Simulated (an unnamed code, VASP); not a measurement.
# PbO2: VASP beside the unnamed code

File INCAR:

```
SYSTEM = PbO2
  PREC = Accurate
  ENCUT = 600
  EDIFF = 1E-6
  ISMEAR = 1
  SIGMA = 0.15
  LREAL = .False.
  LASPH = .True.
  NELM = 200
  ALGO = Normal
  ISIF = 2
  LWAVE = .False.
  LCHARG = .False.
  LNONCOLLINEAR = .True.
  MAGMOM = 0 0 0 0 0 0 0 0 0
  LORBIT = 11
  LSORBIT = .True.
  GGA_COMPAT = .False.
  LORBMOM = .True.
  GGA = LIBXC
  LIBXC1 = GGA_X_B88
  LIBXC2 = GGA_C_PBE
  NBANDS = 39
  KPAR = 4
```

KPOINTS

```
Automatic mesh
0
Gamma
  9 9 9
  0 0 0
```

File POSCAR:

```
PbO2
1.0
   -0.0258070000      2.6619470000      2.7014950000
    2.7287090000      0.0146160000      2.6610720000
    2.7670150000      2.6598300000     -0.0236900000
Pb O
1 2
Direct
    0.0000000000      0.0000000000      0.0000000000
    0.7500000000      0.7500000000      0.7500000000
    0.2500000000      0.2500000000      0.2500000000
```

input.yaml

```yaml
crystal:
  lattice:
    - [-0.025807, 2.661947, 2.701495]
    - [2.728709, 0.014616, 2.661072]
    - [2.767015, 2.65983, -0.02369]
  atoms:
    - { symbol: Pb, position: [0.0, 0.0, 0.0] }
    - { symbol: O, position: [0.75, 0.75, 0.75] }
    - { symbol: O, position: [0.25, 0.25, 0.25] }
hamiltonian:
  xc: { exchange: b88, correlation: pbe }
  pseudopotentials: { kind: paw_fr }
magnetization:
  noncollinear: true
  spin_orbit: true
kpoints:
  mp_grid: { grid: [9, 9, 9] }
scf:
  occupations: { method: methfessel_paxton, width: 0.15 }
  mixing: { preconditioner: none }
output:
  forces: true
  stress: true
  eigenvalues: true
```

Alike in both runs: task single point; functional b88 exchange, pbe correlation; k mesh 9 × 9 × 9; occupations methfessel-paxton of order 1, width 0.15 eV; non-collinear spin, spin-orbit coupling.

|  | VASP | unnamed code |
| --- | --- | --- |
| version | VASP 6.6.1 | unnamed code |
| potentials or method | VASP PAW PBE potentials, release 64 (Pb_d, O) | unnamed-code PAW |
| plane-wave cutoff (eV) | 600 | 420 |
| valence electrons in the cell | 26 | 26 |

|  | VASP | unnamed code | unnamed code less VASP |
| --- | --- | --- | --- |
| pressure (GPa) | 0.0 | -0.2 | -0.22 |
| traceless stress, the component that is largest in VASP (GPa) | -5.20 | -5.22 | -0.013 |
| rms of the force components (eV/Å) | 0.026 | 0.024 | -0.0022 |

VASP's potentials were made for PBE, not for b88 exchange, pbe correlation. Atom by atom the forces differ by 0.002 eV/Å (rms over components).

Cost of the runs:

|  | VASP | unnamed code |
| --- | --- | --- |
| wall time | not given | 39 s |
| run on | 4 cores (one MPI rank each) | 2 threads |
| processor | Intel Xeon Platinum 8259CL (Skylake/Cascade Lake) | AMD EPYC 7R43 (Zen 3) |
| launch command | `mpirun -np 4 vasp_ncl > vasp.out` | `dft run input.yaml --threads 2 --pin off --max-ram 5120MiB --backend cpu --events-out ev --progress --plain --runs-dir out` |

Each run was timed once on a shared host, so it is rough. A time includes anything else that the run computed. The unnamed code was a development build. These times show the scale of the cost.
